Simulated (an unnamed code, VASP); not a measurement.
# Two plane-wave programs on As

```
CELL_PARAMETERS angstrom
1.79473 1.03619 5.06193
-1.79473 1.03619 5.06193
0.00000 -2.07238 5.06193
ATOMIC_POSITIONS crystal
As 0.78840 0.78840 0.78840
As 0.21160 0.21160 0.21160
```

Alike in both runs: functional r2SCAN; k mesh 12 × 12 × 12; occupations fermi-dirac, width 0.1 eV; no spin polarisation.

The unnamed code relaxed the structure, and its values are those at the end. VASP's run is a single point on that final structure, the one shown.

```csv
,VASP,unnamed code
version,VASP 6.6.1,unnamed code
potentials or method,"VASP PAW PBE potentials, release 64 (As_d)","PAW with the unnamed code's default frozen-core files, scalar-relativistic"
plane-wave cutoff (eV),560,500
valence electrons in the cell,30,30
```

The unnamed code gave:

```
pressure (GPa)                     : 0.0
rms of the force components (eV/Å) : 0.001
```

**Question.** Estimate VASP's values.

**Answer.** Pressure (GPa): 0.1; rms of the force components (eV/Å): 0.022.

VASP's potentials were made for PBE, not for r2SCAN. With one functional, cell and mesh, what is left measures potentials, basis and numerics.

Run times:

- unnamed code: 189 s of wall time on 1 thread of an Intel Xeon 6975P-C (Granite Rapids), started by `dft run input.yaml --threads 1 --pin off --max-ram 3072MiB --backend cpu --events-out ev --progress --plain --runs-dir out`.

Each run was timed once on a host shared with other jobs, which can slow it. The unnamed code's time covers its whole relaxation, of 23 steps. The unnamed code was a development build. These times show the scale of the cost.
